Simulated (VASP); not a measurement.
# Sr in VASP: single point with PBE

Aim: the single point of Sr with PBE.

All numbers are computed with VASP 6.6.1; they aren't measurements. Logs are shortened: lines on timing, memory, paths and dates and some standing lists are left out, and cuts for length are marked.

### Step 1. The cell of the first run

The cell holds a sublattice, 1 atom: a = 3.842 Å, b = 3.842 Å, c = 5.428 Å, α = 90.00°, β = 90.00°, γ = 90.00°.

### Step 2. Single point, PBE

INCAR reads:

```
SYSTEM = Sr
ALGO = Normal
EDIFF = 1E-6
ENCUT = 400
GGA = PE
GGA_COMPAT = .FALSE.
ISIF = 2
ISMEAR = 0
LASPH = .TRUE.
LCHARG = .FALSE.
LREAL = .FALSE.
LWAVE = .FALSE.
NBANDS = 11
NELM = 120
PREC = Accurate
SIGMA = 0.1
```

KPOINTS reads:

```
k-points
0
G
  8 8 6
  0 0 0
```

POSCAR reads:

```
Sr
1.0
    3.8418570000      0.0000000000      0.0000000000
    0.0000000000      3.8418570000      0.0000000000
    0.0000000000      0.0000000000      5.4277980000
Sr
1
Direct
    0.0000000000      0.0000000000      0.0000000000
```

Potentials or basis: VASP PAW PBE potentials, release 64 (Sr_sv).

Command:

```bash
$ cat potpaw_PBE.64/Sr_sv/POTCAR > POTCAR
$ mpirun -np 1 vasp_std > vasp.out
```

OUTCAR:

```text
SYSTEM = Sr
   EDIFF = 1E-6
   ENCUT = 400
   GGA = PE
   ISIF = 2
   ISMEAR = 0
   LASPH = .TRUE.
   LREAL = .FALSE.
   NELM = 120
   PREC = Accurate

 ion  position               nearest neighbor table
   1  0.000  0.000  0.000-

  LATTYP: Found a simple tetragonal cell.
 ALAT       =     3.8418570000
 C/A-ratio  =     1.4128058384

  Lattice vectors:

 A1 = (   3.8418570000,   0.0000000000,   0.0000000000)
 A2 = (   0.0000000000,   3.8418570000,   0.0000000000)
 A3 = (   0.0000000000,   0.0000000000,   5.4277980000)

Analysis of symmetry for initial positions (statically):
=====================================================================
 Subroutine PRICEL returns:
 Original cell was already a primitive cell.

 Routine SETGRP: Setting up the symmetry group for a
 simple tetragonal supercell.

 Subroutine GETGRP returns: Found 16 space group operations
 (whereof 16 operations were pure point group operations)
 out of a pool of 16 trial point group operations.

The static configuration has the point symmetry D_4h.

Analysis of symmetry for dynamics (positions and initial velocities):
=====================================================================
 Subroutine PRICEL returns:
 Original cell was already a primitive cell.

 Routine SETGRP: Setting up the symmetry group for a
 simple tetragonal supercell.

 Subroutine GETGRP returns: Found 16 space group operations
 (whereof 16 operations were pure point group operations)
 out of a pool of 16 trial point group operations.

The dynamic configuration has the point symmetry D_4h.

 Subroutine INISYM returns: Found 16 space group operations
 (whereof 16 operations are pure point group operations),
 and found     1 'primitive' translations

----------------------------------------------------------------------------------------

                                     Primitive cell

  volume of cell :      80.1136

  direct lattice vectors                    reciprocal lattice vectors
     3.841857000  0.000000000  0.000000000     0.260290792  0.000000000  0.000000000
     0.000000000  3.841857000  0.000000000     0.000000000  0.260290792  0.000000000
     0.000000000  0.000000000  5.427798000     0.000000000  0.000000000  0.184236775

  length of vectors
     3.841857000  3.841857000  5.427798000     0.260290792  0.260290792  0.184236775

[... 83 lines left out ...]
   NFREE  =      0    steps in history (QN), initial steepest desc. (CG)
   ISIF   =      2    stress and relaxation
   ISYM   =      2    0-nonsym 1-usesym 2-fastsym
   POTIM  = 0.5000    time-step for ionic-motion
   TEBEG  =    0.0;   TEEND  =   0.0 temperature during run
   PSTRESS=    0.0 pullay stress
   NELECT =      10.0000    total number of electrons
   NUPDOWN=      -1.0000    fix difference up-down
   EMIN   =  10.00;   EMAX   =-10.00  energy-range for DOS
   EFERMI =   0.00;   METHOD = LEGACY
   ISMEAR =     0;   SIGMA  =   0.10  broadening in eV -4-tet -1-fermi 0-gaus
   EFERMI_NEDOS =   21; number of points for ismear=-14 and -15
   IALGO  =     38    algorithm
   IMIX   =      4    mixing-type and parameters
     AMIX     =   0.40;   BMIX     =  1.00
     AMIX_MAG =   1.60;   BMIX_MAG =  1.00
  volume/ion in A,a.u.               =      80.11       540.63
  Fermi-wavevector in a.u.,A,eV,Ry     =   0.818162  1.546103  9.107598  0.669390
  Thomas-Fermi vector in A             =   1.928740
   LORBIT       =      0    0 simple, 1 ext, 2 COOP (PROOUT), +10 PAW based schemes
   GGA     = PE    functional components
   LHFCALC =     F    Hartree Fock is set to
   AEXX    =    0.0000 exact exchange contribution
   IVDW    =     0    specifies the selected vdW correction
   LEPSILON=     F    determine dielectric tensor
   LRPA    =     F    only Hartree local field effects (RPA)
 non-spin polarized calculation
 Gauss-broadening in eV      SIGMA  =   0.10
  energy-cutoff  :      400.00
  volume of cell :       80.11
 maximum number of plane-waves:      1480
 NGX is ok and might be reduce to    28
   NGX = 13   NGY = 13   NGZ = 17

 number of electron      10.0000000 magnetization

 Free energy of the ion-electron system (eV)
  ---------------------------------------------------
  ext. energy  EPLUGINS =         0.00000000
  ---------------------------------------------------
  free energy    TOTEN  =        -0.94846477 eV

  energy without entropy =       -0.93878838  energy(sigma->0) =       -0.94362657

 E-fermi :   0.3055     XC(G=0):  -6.1427

 val. band max:        0.3017740994   @ k =   0.5000   0.3750   0.5000
 cond. band min:       0.3081134267   @ k =   0.3750   0.2500   0.5000
 fundamental gap:      0.0063393274
 Fermi energy:         0.3055134521

 k-point     1 :       0.0000    0.0000    0.0000
  band No.  band energies     occupation
      1     -36.8169      2.00000
      2     -18.8510      2.00000
      3     -18.6184      2.00000
      4     -18.6184      2.00000
      5      -2.6336      2.00000
      6       0.8046      0.00000
      7       1.0551      0.00000
      8       3.0118      0.00000
      9       4.1998      0.00000
     10       4.1998      0.00000
     11       5.1133      0.00000
[... 309 lines left out ...]
 k-point    24 :       0.5000    0.1250    0.1667
  band No.  band energies     occupation
      1     -36.7962      2.00000
      2     -18.8901      2.00000
      3     -18.8195      2.00000
      4     -18.6343      2.00000
      5       0.0785      1.99867
      6       0.4560      0.03334
      7       1.4486      0.00000
      8       1.9825      0.00000
      9       3.2739      0.00000
     10       3.7221      0.00000
     11       5.6987      0.00000

 [... further k-points ...]

------------------------ aborting loop because EDIFF is reached ----------------------------------------

  FORCE on cell =-STRESS in cart. coord.  units (eV):
  Direction    XX          YY          ZZ          XY          YZ          ZX
  --------------------------------------------------------------------------------------
  -------------------------------------------------------------------------------------
  Total        0.3098555      0.3098555     -0.9009446      0.0000000      0.0000000      0.0000000
  in kB        6.1967472      6.1967472    -18.0178339      0.0000000      0.0000000      0.0000000
  external PRESSURE =      -1.8747798 kB  Pullay stress =       0.0000000 kB

 VOLUME and BASIS-vectors are now :
 -----------------------------------------------------------------------------
  energy-cutoff  :      400.00
  volume of cell :       80.11
      direct lattice vectors                 reciprocal lattice vectors
     3.841857000  0.000000000  0.000000000     0.260290792  0.000000000  0.000000000
     0.000000000  3.841857000  0.000000000     0.000000000  0.260290792  0.000000000
     0.000000000  0.000000000  5.427798000     0.000000000  0.000000000  0.184236775

 POSITION                                       TOTAL-FORCE (eV/Angst)
 -----------------------------------------------------------------------------------
      0.00000      0.00000      0.00000         0.000000      0.000000      0.000000
 -----------------------------------------------------------------------------------
    total drift:                               -0.000000     -0.000000     -0.000000

  FREE ENERGIE OF THE ION-ELECTRON SYSTEM (eV)
  ---------------------------------------------------
  free  energy   TOTEN  =        -0.9484647720 eV

  energy  without entropy=       -0.9387883772  energy(sigma->0) =       -0.94362657
```

stdout:

```text
POSCAR found type information on POSCAR Sr
 POSCAR found :  1 types and       1 ions
 scaLAPACK will be used
 LDA part: xc-table for (Slater+PW92), standard interpolation
 POSCAR, INCAR and KPOINTS ok, starting setup
 FFT: planning ... GRIDC
 FFT: planning ... GRID_SOFT
 FFT: planning ... GRID
 WAVECAR not read
 entering main loop
```

Run time: 28 s. Hardware: 1 thread of AMD EPYC 7R43 (Zen 3), shared host; peak memory 0.15 GiB.

Results:

```yaml
Free_energy: -0.9485 eV
Pressure: -0.2 GPa
Band_gap_on_the_k_mesh: zero (bands 5 and 6 overlap by 0.94 eV)
```

Levels at points of the mesh, in eV from the Fermi level:
| k point | band 1 | band 2 | band 3 | band 4 | band 5 | band 6 | band 7 | band 8 | band 9 | band 10 |
| --- | --- | --- | --- | --- | --- | --- | --- | --- | --- | --- |
| (0.00, 0.00, 0.00) | -37.12 | -19.16 | -18.92 | -18.92 | -2.94 | 0.50 | 0.75 | 2.71 | 3.89 | 3.89 |
| (0.50, 0.00, 0.00) | -37.10 | -19.20 | -19.13 | -18.90 | -0.63 | 0.17 | 1.19 | 1.47 | 3.06 | 4.19 |
| (0.50, 0.50, 0.00) | -37.09 | -19.17 | -19.17 | -19.10 | -0.31 | 1.84 | 1.95 | 1.95 | 2.73 | 2.73 |
| (0.00, 0.00, 0.50) | -37.12 | -19.16 | -18.92 | -18.92 | -2.27 | -0.59 | 0.80 | 2.59 | 3.65 | 3.65 |
| (0.50, 0.00, 0.50) | -37.10 | -19.20 | -19.13 | -18.90 | -0.06 | 0.12 | 0.99 | 1.84 | 3.05 | 3.10 |
| (0.50, 0.50, 0.50) | -37.09 | -19.16 | -19.16 | -19.11 | -0.14 | 1.26 | 1.26 | 3.47 | 3.72 | 3.72 |
